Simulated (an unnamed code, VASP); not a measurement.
# MgNi2S3 in VASP and in the unnamed code

```
Mg Ni S
1.0
    -1.74168    1.74168    7.28820
     1.74168   -1.74168    7.28820
     1.74168    1.74168   -7.28820
Mg Ni S
1 2 3
Cartesian
  0.0000 0.0000 0.0000
  0.0000 0.0000 9.7298
  0.0000 0.0000 4.8466
  0.0000 0.0000 2.5840
  0.0000 0.0000 11.9924
  0.0000 0.0000 7.2882
```

Alike in both runs: functional PBE; k mesh 16 × 16 × 16; occupations gaussian, width 0.1 eV; no spin polarisation.

The unnamed code relaxed the structure, and its values are those at the end. VASP's run is a single point on that final structure, the one shown.

|  | VASP | unnamed code |
| --- | --- | --- |
| version | VASP 6.6.1 | unnamed code |
| potentials or method | VASP PAW PBE potentials, release 64 (Mg, Ni, S) | scalar-relativistic, plane waves, PAW |
| plane-wave cutoff (eV) | 520 | 420 |
| valence electrons in the cell | 40 | 64 |

The unnamed code gave:

```
gap on the k mesh at the Fermi level (eV) : none
pressure (GPa)                            : 0.0
rms of the force components (eV/Å)        : 0.000
```

Estimate VASP's values.

gap on the k mesh at the Fermi level (eV): none; pressure (GPa): -0.1; rms of the force components (eV/Å): 0.007.

A gap of «none» marks a metal or a gap that the smearing closes. VASP's potentials hold 40 valence electrons a cell and the unnamed code's 64, so a difference there can come from the potentials and not from the codes.

Run times:

- unnamed code: 5.7 min of wall time on 1 thread of an Arm Neoverse V2, started by `dft run input.yaml --threads 1 --pin off --max-ram 2560MiB --backend cpu --events-out ev --progress --plain --runs-dir out`.

Each run was timed once on a host shared with other jobs, which can slow it. The unnamed code's time covers its whole relaxation, of 5 steps. The unnamed code was a development build.
